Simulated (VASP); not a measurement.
# Mo3H (Pm-3n) in VASP: single point with PBE

Aim: the single point of Mo3H with PBE.

Everything below comes from runs of VASP 6.6.1. Logs are shortened: lines on timing, memory, paths and dates and some standing lists are left out, and cuts for length are marked.

### 1 The cell of the first run

Symmetry: Pm-3n, No. 223, cubic system. The conventional cell has a = 4.767 Å, b = 4.767 Å, c = 4.767 Å, α = 90.00°, β = 90.00°, γ = 90.00°. Within 3.5 Å of H (site symmetry m-3) lie 12 Mo at 2.66 Å. Within 3.1 Å of Mo (site symmetry -4m2) lie 10 Mo at 2.38 to 2.92 Å and 4 H at 2.66 Å.

The cell was generated, and may not be a known phase.

### 2 Single point, PBE

The input, INCAR:

```
PREC     = Accurate       # precision mode
ENCUT    = 520            # plane-wave cutoff, eV
EDIFF    = 1E-6           # SCF threshold, eV
ISMEAR   = 0              # smearing method
SIGMA    = 0.2            # smearing width, eV
LREAL    = F              # projectors in reciprocal space
LASPH    = T              # aspherical terms in the spheres
NELM     = 60             # most SCF steps
ALGO     = Normal         # electronic algorithm
ISIF     = 2              # what is computed and relaxed
LWAVE    = F              # write WAVECAR
LCHARG   = F              # write CHGCAR
GGA      = PE             # functional
NBANDS   = 53             # bands
```

The input, KPOINTS:

```
Automatic mesh
0
Gamma
  4 4 4
```

The input, POSCAR:

```
Mo3H
1.0
    4.7669638244      0.0000000000      0.0000000000
    0.0000000000      4.7669638244      0.0000000000
    0.0000000000      0.0000000000      4.7669638244
H Mo
2 6
Direct
    0.0000000000      0.0000000000      0.0000000000
    0.5000000000      0.5000000000      0.5000000000
    0.2500000000      0.0000000000      0.5000000000
    0.5000000000      0.7500000000      0.0000000000
    0.7500000000      0.0000000000      0.5000000000
    0.5000000000      0.2500000000      0.0000000000
    0.0000000000      0.5000000000      0.7500000000
    0.0000000000      0.5000000000      0.2500000000
```

Potentials or basis: VASP PAW PBE potentials, release 64 (H, Mo_sv).

Run with:

```bash
> cat potpaw_PBE.64/H/POTCAR potpaw_PBE.64/Mo_sv/POTCAR > POTCAR
> mpirun -np 1 vasp_std > vasp.out
```

OUTCAR:

```text
PREC = Accurate
   ENCUT = 520
   EDIFF = 1E-6
   ISMEAR = 0
   LREAL = F
   LASPH = T
   NELM = 60
   ISIF = 2
   GGA = PE

 ion  position               nearest neighbor table
   1  0.000  0.000  0.000-
   2  0.500  0.500  0.500-
   3  0.250  0.000  0.500-   5 2.38   5 2.38   6 2.92   7 2.92   8 2.92   4 2.92   6 2.92   7 2.92
                             8 2.92   4 2.92
   4  0.500  0.750  0.000-   6 2.38   6 2.38   3 2.92   7 2.92   8 2.92   3 2.92   5 2.92   5 2.92
                             7 2.92   8 2.92
   5  0.750  0.000  0.500-   3 2.38   3 2.38   6 2.92   7 2.92   8 2.92   4 2.92   6 2.92   7 2.92
                             8 2.92   4 2.92
   6  0.500  0.250  0.000-   4 2.38   4 2.38   5 2.92   7 2.92   8 2.92   3 2.92   5 2.92   3 2.92
                             7 2.92   8 2.92
   7  0.000  0.500  0.750-   8 2.38   8 2.38   5 2.92   6 2.92   3 2.92   4 2.92   3 2.92   5 2.92
                             4 2.92   6 2.92
   8  0.000  0.500  0.250-   7 2.38   7 2.38   5 2.92   6 2.92   3 2.92   4 2.92   3 2.92   5 2.92
                             4 2.92   6 2.92

  LATTYP: Found a simple cubic cell.
 ALAT       =     4.7669638244

  Lattice vectors:

 A1 = (   4.7669638244,   0.0000000000,   0.0000000000)
 A2 = (   0.0000000000,   4.7669638244,   0.0000000000)
 A3 = (   0.0000000000,   0.0000000000,   4.7669638244)

Analysis of symmetry for initial positions (statically):
=====================================================================
 Subroutine PRICEL returns:
 Original cell was already a primitive cell.

 Routine SETGRP: Setting up the symmetry group for a
 simple cubic supercell.

 Subroutine GETGRP returns: Found 48 space group operations
 (whereof 24 operations were pure point group operations)
 out of a pool of 48 trial point group operations.

The static configuration has the point symmetry T_h .
 The point group associated with its full space group is O_h .

Analysis of symmetry for dynamics (positions and initial velocities):
=====================================================================
 Subroutine PRICEL returns:
 Original cell was already a primitive cell.

 Routine SETGRP: Setting up the symmetry group for a
 simple cubic supercell.

 Subroutine GETGRP returns: Found 48 space group operations
 (whereof 24 operations were pure point group operations)
 out of a pool of 48 trial point group operations.

The dynamic configuration has the point symmetry T_h .
 The point group associated with its full space group is O_h .

 Subroutine INISYM returns: Found 48 space group operations
 (whereof 24 operations are pure point group operations),
 and found     1 'primitive' translations

----------------------------------------------------------------------------------------

                                     Primitive cell

  volume of cell :     108.3242

  direct lattice vectors                    reciprocal lattice vectors
     4.766963824  0.000000000  0.000000000     0.209777132  0.000000000  0.000000000
     0.000000000  4.766963824  0.000000000     0.000000000  0.209777132  0.000000000
     0.000000000  0.000000000  4.766963824     0.000000000  0.000000000  0.209777132

  length of vectors
     4.766963824  4.766963824  4.766963824     0.209777132  0.209777132  0.209777132

  position of ions in fractional coordinates (direct lattice)
     0.000000000  0.000000000  0.000000000
     0.500000000  0.500000000  0.500000000
     0.250000000  0.000000000  0.500000000
     0.500000000  0.750000000  0.000000000
     0.750000000  0.000000000  0.500000000
     0.500000000  0.250000000  0.000000000
     0.000000000  0.500000000  0.750000000
     0.000000000  0.500000000  0.250000000

  ion indices of the primitive-cell ions
   primitive index   ion index
                 1           1
                 2           2
                 3           3
                 4           4
                 5           5
                 6           6
                 7           7
                 8           8

----------------------------------------------------------------------------------------

 KPOINTS: Automatic mesh

Automatic generation of k-mesh.
 Grid dimensions read from file:
 generate k-points for:    4    4    4

 Generating k-lattice:

  Cartesian coordinates                     Fractional coordinates (reciprocal lattice)
     0.052444283  0.000000000  0.000000000     0.250000000  0.000000000  0.000000000
     0.000000000  0.052444283  0.000000000     0.000000000  0.250000000  0.000000000
     0.000000000  0.000000000  0.052444283     0.000000000  0.000000000  0.250000000

  Length of vectors
     0.052444283  0.052444283  0.052444283

  Shift w.r.t. Gamma in fractional coordinates (k-lattice)
     0.000000000  0.000000000  0.000000000

 Subroutine IBZKPT returns following result:
 ===========================================

 Found     10 irreducible k-points:

 Following reciprocal coordinates:
            Coordinates               Weight
  0.000000  0.000000  0.000000      1.000000
  0.250000  0.000000  0.000000      6.000000
  0.500000  0.000000  0.000000      3.000000
  0.250000  0.250000  0.000000     12.000000
  0.500000  0.250000  0.000000     12.000000
  0.500000  0.500000  0.000000      3.000000
  0.250000  0.250000  0.250000      8.000000
  0.500000  0.250000  0.250000     12.000000
  0.500000  0.500000  0.250000      6.000000
  0.500000  0.500000  0.500000      1.000000
   k-points           NKPTS =     10   k-points in BZ     NKDIM =     10   number of bands    NBANDS=     53
   number of dos      NEDOS =    301   number of ions     NIONS =      8
   total plane-waves  NPLWV =  46656
   dimension x,y,z NGX =    36 NGY =   36 NGZ =   36
   dimension x,y,z NGXF=    72 NGYF=   72 NGZF=   72
   ions per type =               2   6
   NGX,Y,Z   is equivalent  to a cutoff of  12.55, 12.55, 12.55 a.u.
   NGXF,Y,Z  is equivalent  to a cutoff of  25.11, 25.11, 25.11 a.u.
 SYSTEM =  unknown system
   PREC   = accura    normal or accurate (medium, high low for compatibility)
   ISTART =      0    job   : 0-new  1-cont  2-samecut
   ICHARG =      2    charge: 1-file 2-atom 10-const
   ISPIN  =      1    spin polarized calculation?
   LNONCOLLINEAR =      F non collinear calculations
   LSORBIT =      F    spin-orbit coupling
   LASPH  =      T    aspherical Exc in radial PAW
   ENCUT  =  520.0 eV  38.22 Ry    6.18 a.u.   8.86  8.86  8.86*2*pi/ulx,y,z
   NELM   =     60;   NELMIN=  2; NELMDL= -5     # of ELM steps
   EDIFF  = 0.1E-05   stopping-criterion for ELM
   LREAL  =      F    real-space projection
   EDIFFG = 0.1E-04   stopping-criterion for IOM
   NSW    =      0    number of steps for IOM
   IBRION =     -1    ionic relax: 0-MD 1-quasi-New 2-CG
   NFREE  =      0    steps in history (QN), initial steepest desc. (CG)
   ISIF   =      2    stress and relaxation
   ISYM   =      2    0-nonsym 1-usesym 2-fastsym
   POTIM  = 0.5000    time-step for ionic-motion
   TEBEG  =    0.0;   TEEND  =   0.0 temperature during run
   PSTRESS=    0.0 pullay stress
   NELECT =      86.0000    total number of electrons
   NUPDOWN=      -1.0000    fix difference up-down
   EMIN   =  10.00;   EMAX   =-10.00  energy-range for DOS
   EFERMI =   0.00;   METHOD = LEGACY
   ISMEAR =     0;   SIGMA  =   0.20  broadening in eV -4-tet -1-fermi 0-gaus
   EFERMI_NEDOS =   21; number of points for ismear=-14 and -15
   IALGO  =     38    algorithm
   IMIX   =      4    mixing-type and parameters
     AMIX     =   0.40;   BMIX     =  1.00
     AMIX_MAG =   1.60;   BMIX_MAG =  1.00
  volume/ion in A,a.u.               =      13.54        91.38
  Fermi-wavevector in a.u.,A,eV,Ry     =   1.515883  2.864604 31.264861  2.297902
  Thomas-Fermi vector in A             =   2.625347
   LORBIT       =      0    0 simple, 1 ext, 2 COOP (PROOUT), +10 PAW based schemes
   GGA     = PE    functional components
   LHFCALC =     F    Hartree Fock is set to
   AEXX    =    0.0000 exact exchange contribution
   IVDW    =     0    specifies the selected vdW correction
   LEPSILON=     F    determine dielectric tensor
   LRPA    =     F    only Hartree local field effects (RPA)
 non-spin polarized calculation
 Gauss-broadening in eV      SIGMA  =   0.20
  energy-cutoff  :      520.00
  volume of cell :      108.32
 maximum number of plane-waves:      2968
 NGX is ok and might be reduce to    36

 number of electron      86.0000035 magnetization

 Free energy of the ion-electron system (eV)
  ---------------------------------------------------
  ext. energy  EPLUGINS =         0.00000000
  ---------------------------------------------------
  free energy    TOTEN  =       -66.24930905 eV

  energy without entropy =      -66.09644615  energy(sigma->0) =      -66.17287760

 E-fermi :  10.4522     XC(G=0): -12.6754

 val. band max:       10.4341650741   @ k =   0.5000   0.5000   0.0000
 cond. band min:      10.5681933330   @ k =   0.5000   0.5000   0.0000
 fundamental gap:      0.1340282588
 Fermi energy:        10.4522004429

 k-point     1 :       0.0000    0.0000    0.0000
  band No.  band energies     occupation
      1     -50.4644      2.00000
      2     -50.3101      2.00000
      3     -50.3101      2.00000
      4     -49.8864      2.00000
      5     -49.8864      2.00000
      6     -49.8864      2.00000
[... 45 lines left out ...]
     52      14.2020      0.00000
     53      14.2085      0.00000

 k-point     2 :       0.2500    0.0000    0.0000
  band No.  band energies     occupation
      1     -50.4314      2.00000
      2     -50.3275      2.00000
      3     -50.2615      2.00000
      4     -49.9568      2.00000
      5     -49.8863      2.00000
      6     -49.8863      2.00000
[... 45 lines left out ...]
     52      13.9473      0.00000
     53      13.9525      0.00000
[... 390 lines left out ...]
     52      12.7944      0.00000
     53      12.9709      0.00000

 k-point    10 :       0.5000    0.5000    0.5000
  band No.  band energies     occupation
      1     -50.1302      2.00000
      2     -50.1302      2.00000
      3     -50.1302      2.00000
      4     -50.1302      2.00000
      5     -50.1302      2.00000
      6     -50.1302      2.00000
[... 45 lines left out ...]
     52      12.7213      0.00000
     53      12.7227      0.00000

------------------------ aborting loop because EDIFF is reached ----------------------------------------

  FORCE on cell =-STRESS in cart. coord.  units (eV):
  Direction    XX          YY          ZZ          XY          YZ          ZX
  --------------------------------------------------------------------------------------
  -------------------------------------------------------------------------------------
  Total        0.4735041      0.4735041      0.4735041      0.0000000     -0.0000000     -0.0000000
  in kB        7.0033970      7.0033970      7.0033970      0.0000000     -0.0000000     -0.0000000
  external PRESSURE =       7.0033970 kB  Pullay stress =       0.0000000 kB

 VOLUME and BASIS-vectors are now :
 -----------------------------------------------------------------------------
  energy-cutoff  :      520.00
  volume of cell :      108.32
      direct lattice vectors                 reciprocal lattice vectors
     4.766963824  0.000000000  0.000000000     0.209777132  0.000000000  0.000000000
     0.000000000  4.766963824  0.000000000     0.000000000  0.209777132  0.000000000
     0.000000000  0.000000000  4.766963824     0.000000000  0.000000000  0.209777132

 POSITION                                       TOTAL-FORCE (eV/Angst)
 -----------------------------------------------------------------------------------
      0.00000      0.00000      0.00000        -0.000000     -0.000000      0.000000
      2.38348      2.38348      2.38348        -0.000000     -0.000000      0.000000
      1.19174      0.00000      2.38348        -0.000000     -0.000000     -0.000000
      2.38348      3.57522      0.00000         0.000000      0.000000     -0.000000
      3.57522      0.00000      2.38348         0.000000      0.000000     -0.000000
      2.38348      1.19174      0.00000        -0.000000     -0.000000      0.000000
      0.00000      2.38348      3.57522        -0.000000     -0.000000     -0.000000
      0.00000      2.38348      1.19174        -0.000000     -0.000000      0.000000
 -----------------------------------------------------------------------------------
    total drift:                                0.000000      0.000000     -0.000000

  FREE ENERGIE OF THE ION-ELECTRON SYSTEM (eV)
  ---------------------------------------------------
  free  energy   TOTEN  =       -66.2493090454 eV

  energy  without entropy=      -66.0964461515  energy(sigma->0) =      -66.17287760
```

Wall time 22 s (1 thread of Intel Xeon 6975P-C (Granite Rapids), shared host); peak memory 0.21 GiB.

Results:

```
Free energy            : -66.2493 eV
Pressure               : 0.7 GPa
Band gap on the k mesh : zero (bands 43 and 44 overlap by 0.50 eV)
```

Levels at points of the mesh, in eV from the Fermi level:
```csv
k point,band 41,band 42,band 43,band 44,band 45,band 46
"(0.00, 0.00, 0.00)",-0.88,-0.28,-0.28,-0.28,1.72,2.19
"(0.50, 0.00, 0.00)",-0.85,-0.85,-0.32,-0.32,1.40,1.40
"(0.50, 0.50, 0.00)",-0.37,-0.37,-0.02,0.12,0.12,0.26
"(0.50, 0.50, 0.50)",-0.67,-0.67,0.12,0.12,0.12,0.12
```

The gap in the log of VASP goes by the Fermi energy; the results here count the filled bands.